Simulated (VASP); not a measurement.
## Zn: single point with PBE

Zn:

```
CELL_PARAMETERS angstrom
2.63231 0.00000 0.00000
-1.31616 2.27965 0.00000
0.00000 0.00000 5.11189
ATOMIC_POSITIONS crystal
Zn 0.33333 0.66667 0.25000
Zn 0.66667 0.33333 0.75000
```

* Program: VASP 6.6.1
* Task: single point
* Functional: PBE
* Potentials or basis: VASP PAW PBE potentials, release 64 (Zn)
* Cutoff: 520 eV
* k mesh: 18 × 18 × 8
* Occupations: gaussian, width 0.1 eV
* Spin: no spin polarisation

- Pressure: 0.4 GPa
- Band gap on the k mesh: zero (bands 12 and 13 overlap by 5.31 eV)

Stress tensor (GPa, compression positive):
```
0.47 0.00 0.00
0.00 0.47 0.00
0.00 0.00 0.14
```

Levels at points of the mesh, in eV from the Fermi level:
| k point | band 8 | band 9 | band 10 | band 11 | band 12 | band 13 | band 14 | band 15 | band 16 | band 17 |
| --- | --- | --- | --- | --- | --- | --- | --- | --- | --- | --- |
| (0.00, 0.00, 0.00) | -7.25 | -7.25 | -7.09 | -7.09 | -3.76 | -3.53 | 12.10 | 15.94 | 18.27 | 18.27 |
| (0.50, 0.00, 0.00) | -7.13 | -6.87 | -6.86 | -2.65 | -1.93 | 2.34 | 3.58 | 3.83 | 5.65 | 10.75 |
| (0.00, 0.00, 0.50) | -7.62 | -7.16 | -7.16 | -7.16 | -7.16 | 3.76 | 3.76 | 19.45 | 19.45 | 19.45 |
| (0.50, 0.00, 0.50) | -7.13 | -6.86 | -6.86 | -1.76 | -1.76 | 0.29 | 0.29 | 9.54 | 9.54 | 12.40 |

Run time: 63 s on 1 thread of Intel(R) Xeon(R) Platinum 8275CL CPU @ 3.00GHz (Skylake/Cascade Lake) (shared host), peak memory 0.21 GiB.
